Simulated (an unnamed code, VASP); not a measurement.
# MnO: VASP beside the unnamed code

The input INCAR:

```
SYSTEM = MnO
ALGO = Normal
EDIFF = 1E-6
ENCUT = 700
GGA = PE
GGA_COMPAT = .FALSE.
ISIF = 2
ISMEAR = 0
ISPIN = 2
IVDW = 12
LASPH = .TRUE.
LCHARG = .FALSE.
LDAU = .TRUE.
LDAUJ = 0 0
LDAUL = 2 -1
LDAUPRINT = 1
LDAUTYPE = 2
LDAUU = 6.8 0
LMAXMIX = 4
LORBIT = 11
LREAL = .FALSE.
LWAVE = .FALSE.
MAGMOM = 4.42 0.24
NBANDS = 22
NELM = 200
PREC = Accurate
SIGMA = 0.1
```

KPOINTS

```
k-points
0
G
  6 6 6
  0 0 0
```

Contents of POSCAR:

```
MnO
1.0
    0.0000000000      2.2239077028      2.2239077028
    2.2239077028      0.0000000000      2.2239077028
    2.2239077028      2.2239077028      0.0000000000
Mn O
1 1
Direct
    0.0000000000      0.0000000000      0.0000000000
    0.5000000000      0.5000000000      0.5000000000
```

Input for the unnamed code:

```yaml
crystal:
  lattice:
    - [0.0, 2.2239077028, 2.2239077028]
    - [2.2239077028, 0.0, 2.2239077028]
    - [2.2239077028, 2.2239077028, 0.0]
  atoms:
    - { symbol: Mn, position: [0.0, 0.0, 0.0], spin: 4.42 }
    - { symbol: O, position: [0.5, 0.5, 0.5], spin: 0.24 }
basis:
  ecutwfc: 420
kpoints:
  mp_grid: { grid: [6, 6, 6] }
hamiltonian:
  xc: pbe
  hubbard: { sites: [{ species: Mn, l: d, u_eff: 6.8 }] }
  dispersion: d3bj
scf:
  occupations: { method: gaussian, width: 0.1 }
  lower_state_search: "off"
output:
  forces: true
  stress: true
  eigenvalues: true
  populations: true
magnetization:
  spin_polarized: true
```

Alike in both runs: task single point; functional PBE; dispersion D3(BJ); k mesh 6 × 6 × 6; occupations gaussian, width 0.1 eV; collinear spin; Hubbard terms Mn d U = 6.8 eV.

|  | VASP | unnamed code |
| --- | --- | --- |
| version | VASP 6.6.1 | unnamed code |
| potentials or method | VASP PAW PBE potentials, release 64 (Mn_sv, O) | scalar-relativistic, plane waves, PAW |
| plane-wave cutoff (eV) | 700 | 420 |
| valence electrons in the cell | 21 | 21 |

```csv
,VASP,unnamed code,unnamed code less VASP
gap on the k mesh at the Fermi level (eV),0.78,0.53,-0.257
least direct gap on the mesh (eV),2.75,2.52,-0.236
net moment per atom (μB),2.50,2.50,0.000
size of the moment on the site where the two differ most (μB),4.64,4.32,-0.314
```

Site moments also hang on the region over which each program counts them. The programs project onto different local orbitals, so the same U acts differently, and such runs can settle in different states. The unnamed code's warnings: dispersion switch in reach.

Time and hardware:

- unnamed code: 4.7 s of wall time on 1 thread (processor not recorded), started by `dft run input.yaml --threads 1 --pin off --max-ram 1331MiB --backend cpu --events-out ev --progress --plain --runs-dir out`.

Each time is that of a single run on a host shared with other jobs, which can slow it. A run may also have computed things that aren't shown. The unnamed code was a development build.
